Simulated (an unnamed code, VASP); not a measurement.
BeSe3: VASP beside the unnamed code

Contents of INCAR:

```
SYSTEM = BeSe3
ALGO     = Normal         ! electronic algorithm
EDIFF    = 1E-7           ! SCF threshold, eV
EDIFFG   = -0.025         ! ionic threshold
ENCUT    = 600            ! plane-wave cutoff, eV
GGA      = PE             ! functional
IBRION   = 2              ! ionic algorithm
ISIF     = 3              ! what is computed and relaxed
ISMEAR   = 0              ! smearing method
LASPH    = .TRUE.         ! aspherical terms in the spheres
LCHARG   = .FALSE.        ! write CHGCAR
LREAL    = .FALSE.        ! projectors in reciprocal space
LWAVE    = .FALSE.        ! write WAVECAR
NELM     = 60             ! most SCF steps
NSW      = 80             ! ionic steps
PREC     = Accurate       ! precision mode
SIGMA    = 0.1            ! smearing width, eV
```

The input KPOINTS:

```
k-points
0
G
  4 4 2
  0 0 0
```

Contents of POSCAR:

```
BeSe3
1.0
    5.1977843221      0.0473615732      0.0248282902
    0.0473615732      5.2693045166     -0.0024893320
    0.0361992188     -0.0036294032      7.7848822186
Be Se
2 6
Direct
   -0.0010899033      0.0066427255     -0.0000779650
    0.4969096527      0.4901063167      0.9970967379
    0.2764476812      0.7648446330      0.8379550317
    0.7529083046      0.2345045472      0.8337904603
    0.2240550955      0.2595150266      0.1633135900
    0.7509193642      0.7348697477      0.1748093603
    0.4918537543      1.0029368053      0.3422087120
    0.0079960508      0.5065801979      0.6509040728
```

Input for the unnamed code:

```yaml
crystal:
  lattice:
    - [5.1977843221, 0.0473615732, 0.0248282902]
    - [0.0473615732, 5.2693045166, -0.002489332]
    - [0.0361992188, -0.0036294032, 7.7848822186]
  atoms:
    - { symbol: Be, position: [-0.0010899033, 0.0066427255, -7.7965e-05] }
    - { symbol: Be, position: [0.4969096527, 0.4901063167, 0.9970967379] }
    - { symbol: Se, position: [0.2764476812, 0.764844633, 0.8379550317] }
    - { symbol: Se, position: [0.7529083046, 0.2345045472, 0.8337904603] }
    - { symbol: Se, position: [0.2240550955, 0.2595150266, 0.16331359] }
    - { symbol: Se, position: [0.7509193642, 0.7348697477, 0.1748093603] }
    - { symbol: Se, position: [0.4918537543, 1.0029368053, 0.342208712] }
    - { symbol: Se, position: [0.0079960508, 0.5065801979, 0.6509040728] }
basis:
  ecutwfc: 420
kpoints:
  mp_grid: { grid: [4, 4, 2] }
hamiltonian:
  xc: pbe
scf:
  occupations: { method: gaussian, width: 0.1 }
  lower_state_search: "off"
output:
  forces: true
  stress: true
  eigenvalues: true
relax:
  adjacent_minimum: "off"
  f_tol: 0.025
  max_steps: 60
  cell: { stress_tol: 0.25 }
```

Change from the starting cell: cell x1, atoms moved at random (sigma 0.05 Å) and cell strained at random (1.5 %), then relaxed without symmetry.

Alike in both runs: task relaxation of cell and atoms; functional PBE; k mesh 4 × 4 × 2; occupations gaussian, width 0.1 eV; no spin polarisation.

|  | VASP | unnamed code |
| --- | --- | --- |
| version | VASP 6.6.1 | unnamed code |
| potentials or method | VASP PAW PBE potentials, release 64 (Be, Se) | scalar-relativistic, plane waves, PAW |
| plane-wave cutoff (eV) | 600 | 420 |
| valence electrons in the cell | 40 | 100 |

```tsv
	VASP	unnamed code	unnamed code less VASP
gap on the k mesh at the Fermi level, each at its own relaxed structure (eV)	0.69	0.66	-0.028
relaxed volume (Å³/atom)	26.07	25.30	-0.778
relaxed length of the cell vector where the two differ most in proportion (Å)	7.639	7.492	-0.1468
```

VASP's potentials hold 40 valence electrons a cell and the unnamed code's 100, so a difference there can come from the potentials and not from the codes.

Cost of the runs:

- unnamed code: 71 s of wall time on 1 thread of an Intel Xeon 6975P-C (Granite Rapids), started by `dft run input.yaml --threads 1 --pin off --max-ram 2560MiB --backend cpu --events-out ev --progress --plain --runs-dir out`.

Each time is that of a single run on a shared host, so it is rough. The unnamed code's time covers its whole relaxation, of 7 steps. The unnamed code was a development build. These times show the scale of the cost.
